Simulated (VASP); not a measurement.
## CoSi2: single point with PBE

The system is CoSi2.

```
CELL_PARAMETERS angstrom
0.00000 2.65642 2.65642
2.65642 0.00000 2.65642
2.65642 2.65642 0.00000
ATOMIC_POSITIONS crystal
Co 0.00000 0.00000 0.00000
Si 0.75000 0.75000 0.75000
Si 0.25000 0.25000 0.25000
```

```yaml
Program: VASP 6.6.1
Task: single point
Functional: PBE
Potentials_or_basis: VASP PAW PBE potentials, release 64 (Co, Si)
Cutoff: 600 eV
k_mesh: 7 × 7 × 7
Occupations: fermi-dirac, width 0.1 eV
Spin: no spin polarisation
```

- Pressure: 4.9 GPa
- Band gap on the k mesh: zero (an odd number of electrons rules out a gap without spin polarisation)

Levels at points of the mesh, in eV from the Fermi level:
| k point | band 5 | band 6 | band 7 | band 8 | band 9 | band 10 | band 11 | band 12 | band 13 | band 14 |
| --- | --- | --- | --- | --- | --- | --- | --- | --- | --- | --- |
| (0.00, 0.00, 0.00) | -2.00 | -2.00 | 1.01 | 3.46 | 3.46 | 3.46 | 3.50 | 3.50 | 3.50 | 5.78 |

Wall time 18 s on 1 thread of Intel Xeon 8481C, with other jobs on the host, peak memory 0.17 GiB.

Caveat: the cell stands under pressure; an odd number of electrons without spin polarisation forces a metal; a magnetic or distorted state may lie lower. Spin polarisation is off, so any magnetic state and its effect on volume and gap are missing.
